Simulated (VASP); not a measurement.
# WSe2 in VASP: single point with PBEsol+D4

Aim: the single point of WSe2 with PBEsol+D4.

Everything below comes from runs of VASP 6.6.1. Logs are shortened: lines on timing, memory, paths and dates and some standing lists are left out, and cuts for length are marked.

## Step 1: The cell of the first run

The cell holds a slab with vacuum, 3 atoms: a = 3.250 Å, b = 3.250 Å, c = 33.397 Å, α = 90.00°, β = 90.00°, γ = 120.00°.

## Step 2: Single point, PBEsol+D4

INCAR reads:

```
  PREC = Accurate
  ENCUT = 400
  EDIFF = 1E-6
  ISMEAR = 0
  SIGMA = 0.04
  LREAL = False
  LASPH = True
  NELM = 120
  ALGO = Normal
  ISIF = 2
  LWAVE = False
  LCHARG = False
  LDIPOL = True
  IDIPOL = 3
  DIPOL = 0.5 0.5 0.614
  GGA = PS
  IVDW = 13
  NBANDS = 20
  GGA_COMPAT = False
  NELMDL = -8
```

KPOINTS reads:

```
regular mesh
0
Gamma
  12 12 1
```

POSCAR reads:

```
WSe2
1.0
    3.2499136945      0.0000000000      0.0000000000
   -1.6249568473      2.8145078196      0.0000000000
    0.0000000000      0.0000000000     33.3967271206
Se W
2 1
Direct
    0.6666666667      0.3333333333      0.5637622049
    0.6666666667      0.3333333333      0.6646848103
    0.0000000000      1.0000000000      0.6143664008
```

Potentials or basis: VASP PAW PBE potentials, release 64 (Se, W_sv).

Run with:

```bash
$ cat potpaw_PBE.64/Se/POTCAR potpaw_PBE.64/W_sv/POTCAR > POTCAR
$ mpirun -np 1 vasp_std > vasp.out
```

OUTCAR:

```text
PREC = Accurate
   ENCUT = 400
   EDIFF = 1E-6
   ISMEAR = 0
   LREAL = False
   LASPH = True
   NELM = 120
   ISIF = 2
   GGA = PS
   IVDW = 13
   NELMDL = -8

 ion  position               nearest neighbor table
   1  0.667  0.333  0.564-   3 2.53   3 2.53   3 2.53
   2  0.667  0.333  0.665-   3 2.52   3 2.52   3 2.52
   3  0.000  0.000  0.614-   2 2.52   2 2.52   2 2.52   1 2.53   1 2.53   1 2.53

  LATTYP: Found a hexagonal cell.
 ALAT       =     3.2499136945
 C/A-ratio  =    10.2761889268

  Lattice vectors:

 A1 = (   3.2499136945,   0.0000000000,   0.0000000000)
 A2 = (  -1.6249568473,   2.8145078196,   0.0000000000)
 A3 = (   0.0000000000,   0.0000000000,  33.3967271206)

Analysis of symmetry for initial positions (statically):
=====================================================================
 Subroutine PRICEL returns:
 Original cell was already a primitive cell.

 Routine SETGRP: Setting up the symmetry group for a
 hexagonal supercell.

 Subroutine GETGRP returns: Found  6 space group operations
 (whereof  6 operations were pure point group operations)
 out of a pool of 24 trial point group operations.

The static configuration has the point symmetry C_3v.

Analysis of symmetry for dynamics (positions and initial velocities):
=====================================================================
 Subroutine PRICEL returns:
 Original cell was already a primitive cell.

 Routine SETGRP: Setting up the symmetry group for a
 hexagonal supercell.

 Subroutine GETGRP returns: Found  6 space group operations
 (whereof  6 operations were pure point group operations)
 out of a pool of 24 trial point group operations.

The dynamic configuration has the point symmetry C_3v.

 Subroutine INISYM returns: Found  6 space group operations
 (whereof  6 operations are pure point group operations),
 and found     1 'primitive' translations

----------------------------------------------------------------------------------------

                                     Primitive cell

  volume of cell :     305.4768

  direct lattice vectors                    reciprocal lattice vectors
     3.249913695  0.000000000  0.000000000     0.307700479  0.177650954  0.000000000
    -1.624956847  2.814507820  0.000000000     0.000000000  0.355301909  0.000000000
     0.000000000  0.000000000 33.396727121     0.000000000  0.000000000  0.029943054

  length of vectors
     3.249913695  3.249913695 33.396727121     0.355301909  0.355301909  0.029943054

  position of ions in fractional coordinates (direct lattice)
     0.666666667  0.333333333  0.563762205
     0.666666667  0.333333333  0.664684810
     0.000000000  0.000000000  0.614366401

  ion indices of the primitive-cell ions
   primitive index   ion index
                 1           1
                 2           2
                 3           3

----------------------------------------------------------------------------------------

 KPOINTS: regular mesh

Automatic generation of k-mesh.
 Grid dimensions read from file:
 generate k-points for:   12   12    1

 Generating k-lattice:

  Cartesian coordinates                     Fractional coordinates (reciprocal lattice)
     0.025641707  0.014804246  0.000000000     0.083333333  0.000000000  0.000000000
     0.000000000  0.029608492  0.000000000     0.000000000  0.083333333  0.000000000
     0.000000000  0.000000000  0.029943054     0.000000000  0.000000000  1.000000000

  Length of vectors
     0.029608492  0.029608492  0.029943054

  Shift w.r.t. Gamma in fractional coordinates (k-lattice)
     0.000000000  0.000000000  0.000000000

 Subroutine IBZKPT returns following result:
 ===========================================

 Found     19 irreducible k-points:

 Following reciprocal coordinates:
            Coordinates               Weight
  0.000000  0.000000  0.000000      1.000000
  0.083333  0.000000  0.000000      6.000000
  0.166667  0.000000  0.000000      6.000000
  0.250000  0.000000  0.000000      6.000000
  0.333333  0.000000  0.000000      6.000000
  0.416667  0.000000  0.000000      6.000000
[... 11 lines left out ...]
  0.333333  0.250000  0.000000     12.000000
  0.333333  0.333333  0.000000      2.000000
   k-points           NKPTS =     19   k-points in BZ     NKDIM =     19   number of bands    NBANDS=     20
   number of dos      NEDOS =    301   number of ions     NIONS =      3
   total plane-waves  NPLWV = 129024
   dimension x,y,z NGX =    24 NGY =   24 NGZ =  224
   dimension x,y,z NGXF=    48 NGYF=   48 NGZF=  448
   ions per type =               2   1
   NGX,Y,Z   is equivalent  to a cutoff of  12.28, 12.28, 11.15 a.u.
   NGXF,Y,Z  is equivalent  to a cutoff of  24.55, 24.55, 22.30 a.u.
 SYSTEM =  unknown system
   PREC   = accura    normal or accurate (medium, high low for compatibility)
   ISTART =      0    job   : 0-new  1-cont  2-samecut
   ICHARG =      2    charge: 1-file 2-atom 10-const
   ISPIN  =      1    spin polarized calculation?
   LNONCOLLINEAR =      F non collinear calculations
   LSORBIT =      F    spin-orbit coupling
   LASPH  =      T    aspherical Exc in radial PAW
   ENCUT  =  400.0 eV  29.40 Ry    5.42 a.u.   5.30  5.30 54.46*2*pi/ulx,y,z
   NELM   =    120;   NELMIN=  2; NELMDL= -8     # of ELM steps
   EDIFF  = 0.1E-05   stopping-criterion for ELM
   LREAL  =      F    real-space projection
   EDIFFG = 0.1E-04   stopping-criterion for IOM
   NSW    =      0    number of steps for IOM
   IBRION =     -1    ionic relax: 0-MD 1-quasi-New 2-CG
   NFREE  =      0    steps in history (QN), initial steepest desc. (CG)
   ISIF   =      2    stress and relaxation
   ISYM   =      2    0-nonsym 1-usesym 2-fastsym
   POTIM  = 0.5000    time-step for ionic-motion
   TEBEG  =    0.0;   TEEND  =   0.0 temperature during run
   PSTRESS=    0.0 pullay stress
   NELECT =      26.0000    total number of electrons
   NUPDOWN=      -1.0000    fix difference up-down
   EMIN   =  10.00;   EMAX   =-10.00  energy-range for DOS
   EFERMI =   0.00;   METHOD = LEGACY
   ISMEAR =     0;   SIGMA  =   0.04  broadening in eV -4-tet -1-fermi 0-gaus
   EFERMI_NEDOS =   21; number of points for ismear=-14 and -15
   IALGO  =     38    algorithm
   IMIX   =      4    mixing-type and parameters
     AMIX     =   0.40;   BMIX     =  1.00
     AMIX_MAG =   1.60;   BMIX_MAG =  1.00
  volume/ion in A,a.u.               =     101.83       687.15
  Fermi-wavevector in a.u.,A,eV,Ry     =   0.720123  1.360835  7.055666  0.518577
  Thomas-Fermi vector in A             =   1.809494
   LORBIT       =      0    0 simple, 1 ext, 2 COOP (PROOUT), +10 PAW based schemes
   GGA     = PS    functional components
   LHFCALC =     F    Hartree Fock is set to
   AEXX    =    0.0000 exact exchange contribution
   IVDW    =    13    specifies the selected vdW correction
   LEPSILON=     F    determine dielectric tensor
   LRPA    =     F    only Hartree local field effects (RPA)
 non-spin polarized calculation
 Gauss-broadening in eV      SIGMA  =   0.04
  energy-cutoff  :      400.00
  volume of cell :      305.48
 maximum number of plane-waves:      5587
 NGX is ok and might be reduce to    24
   NGX = 11   NGY = 11   NGZ =109

 dipolmoment           0.000000      0.000000     -0.000014 electrons x Angstroem

 number of electron      26.0000002 magnetization

 dipolmoment           0.000000      0.000000      0.000431 electrons x Angstroem

 Free energy of the ion-electron system (eV)
  ---------------------------------------------------
  ext. energy  EPLUGINS =         0.00000000
  ---------------------------------------------------
  free energy    TOTEN  =       -23.22967122 eV

  energy without entropy =      -23.22967122  energy(sigma->0) =      -23.22967122

 E-fermi :  -2.7489     XC(G=0):  -2.4629

 val. band max:       -2.9312614464   @ k =   0.3333   0.3333   0.0000
 cond. band min:      -1.2952831023   @ k =   0.1667   0.1667   0.0000
 fundamental gap:      1.6359783441
 Fermi energy:        -2.7489040229

 k-point     1 :       0.0000    0.0000    0.0000
  band No.  band energies     occupation
      1     -76.8625      2.00000
      2     -41.1407      2.00000
      3     -40.9669      2.00000
      4     -40.9669      2.00000
      5     -17.8809      2.00000
      6     -16.6040      2.00000
[... 12 lines left out ...]
     19       1.8624      0.00000
     20       2.1809      0.00000

 k-point     2 :       0.0833    0.0000    0.0000
  band No.  band energies     occupation
      1     -76.8617      2.00000
      2     -41.1372      2.00000
      3     -40.9851      2.00000
      4     -40.9711      2.00000
      5     -17.7701      2.00000
      6     -16.5471      2.00000
[... 12 lines left out ...]
     19       2.0044      0.00000
     20       2.3327      0.00000

 k-point     3 :       0.1667    0.0000    0.0000
  band No.  band energies     occupation
      1     -76.8594      2.00000
      2     -41.1277      2.00000
      3     -41.0344      2.00000
      4     -40.9827      2.00000
      5     -17.4518      2.00000
      6     -16.3840      2.00000
[... 12 lines left out ...]
     19       2.4070      0.00000
     20       2.7364      0.00000

 k-point     4 :       0.2500    0.0000    0.0000
  band No.  band energies     occupation
      1     -76.8563      2.00000
      2     -41.1147      2.00000
      3     -41.1011      2.00000
      4     -40.9984      2.00000
      5     -16.9707      2.00000
      6     -16.1399      2.00000
[... 314 lines left out ...]
 k-point    18 :       0.3333    0.2500    0.0000
  band No.  band energies     occupation
      1     -76.8489      2.00000
      2     -41.1865      2.00000
      3     -41.1068      2.00000
      4     -41.0839      2.00000
      5     -15.5003      2.00000
      6     -15.4012      2.00000
[... 12 lines left out ...]
     19       4.2579      0.00000
     20       5.5340      0.00000

 k-point    19 :       0.3333    0.3333    0.0000
  band No.  band energies     occupation
      1     -76.8485      2.00000
      2     -41.1654      2.00000
      3     -41.1390      2.00000
      4     -41.0821      2.00000
      5     -15.4029      2.00000
      6     -15.3470      2.00000
[... 12 lines left out ...]
     19       3.6583      0.00000
     20       5.7690      0.00000

------------------------ aborting loop because EDIFF is reached ----------------------------------------

 vacuum level on the upper side and lower side of the slab       (xc-potential included)        -0.111        -0.119

  DFT-D4 for vdW energy calculation

  Edisp (eV):   -0.58216

  FORCE on cell =-STRESS in cart. coord.  units (eV):
  Direction    XX          YY          ZZ          XY          YZ          ZX
  --------------------------------------------------------------------------------------
  -------------------------------------------------------------------------------------
  Total      -0.03463    -0.03463    -0.25072     0.00000     0.00000     0.00000
  in kB      -0.18162    -0.18162    -1.31498     0.00000     0.00000     0.00000
  external pressure =       -0.56 kB  Pullay stress =        0.00 kB

 VOLUME and BASIS-vectors are now :
 -----------------------------------------------------------------------------
  energy-cutoff  :      400.00
  volume of cell :      305.48
      direct lattice vectors                 reciprocal lattice vectors
     3.249913695  0.000000000  0.000000000     0.307700479  0.177650954  0.000000000
    -1.624956847  2.814507820  0.000000000     0.000000000  0.355301909  0.000000000
     0.000000000  0.000000000 33.396727121     0.000000000  0.000000000  0.029943054

 POSITION                                       TOTAL-FORCE (eV/Angst)
 -----------------------------------------------------------------------------------
      1.62496      0.93817     18.82781        -0.000000     -0.000000      0.140189
      1.62496      0.93817     22.19830         0.000000      0.000000      0.002360
      0.00000      0.00000     20.51783         0.000000     -0.000000     -0.142549
 -----------------------------------------------------------------------------------
    total drift:                               -0.000000      0.000000      0.000560

  FREE ENERGIE OF THE ION-ELECTRON SYSTEM (eV)
  ---------------------------------------------------
  free  energy   TOTEN  =       -23.8118331356 eV

  energy  without entropy=      -23.8118331356  energy(sigma->0) =      -23.81183314

 vacuum level on the upper side and lower side of the slab         2.128         2.120
```

It took 2.3 min on 1 thread of Intel Xeon 8481C, shared host; peak memory 0.38 GiB.

Results:

```yaml
Free_energy: -23.8118 eV
Largest_force: 0.143 eV/Å
Band_gap_on_the_k_mesh: 1.64 eV (least direct gap 1.79 eV)
Dispersion_energy_per_atom: -0.194 eV
```

Forces in eV/Å, atoms in the order of the input:
```
Se   0.000  0.000  0.140
Se   0.000  0.000  0.002
W    0.000  0.000 -0.143
```

Caveat: the PAW data sets were made with another functional, which shifts forces and pressure a little; spin-orbit coupling is left out, which moves the levels of the heavy elements.
